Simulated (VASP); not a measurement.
CuO:

```
Cu O
1.0
     2.34185   -1.71130    0.00000
     2.34185    1.71130    0.00000
    -0.85003    0.00000    5.05787
Cu O
2 2
Direct
  0.50000 0.00000 0.50000
  0.00000 0.50000 0.00000
  0.41840 0.58160 0.75000
  0.58160 0.41840 0.25000
```

Base run:

- Program: VASP 6.6.1
- Functional: PBEsol
- Dispersion: D4
- Potentials or basis: VASP PAW PBE potentials, release 64 (Cu_sv_GW, O)
- Cutoff: 820 eV
- k mesh: 10 × 10 × 5
- Occupations: fermi-dirac, width 0.05 eV
- Spin: no spin polarisation

Its results: band gap on the k mesh zero (bands 25 and 26 overlap by 0.60 eV); pressure -6.0 GPa; largest force 0.354 eV/Å.

Problem. The run is repeated on the same cell with these changes: dispersion from D4 to none; k mesh from 10 × 10 × 5 to 8 × 8 × 6. What comes out?

Solution. Band gap on the k mesh zero (bands 25 and 26 overlap by 0.69 eV); pressure -3.4 GPa; largest force 0.359 eV/Å.

Several settings changed at once.

Caveats: the cell stands under tension; the PAW data sets were made with another functional, which shifts forces and pressure a little; semilocal functionals often make such compounds metallic where correlation or magnetic order opens a gap, which also shifts bond lengths.

Wall time of the runs with 4 atoms in the input: PBEsol single point, 2.1 min; PBEsol+D4 single point, 4.5 min. They ran on one MPI rank of Intel Xeon 6975P-C (Granite Rapids). Launch command: `mpirun -np 1 vasp_std > vasp.out`. This isn't a like-for-like benchmark. The hosts were shared with other jobs.
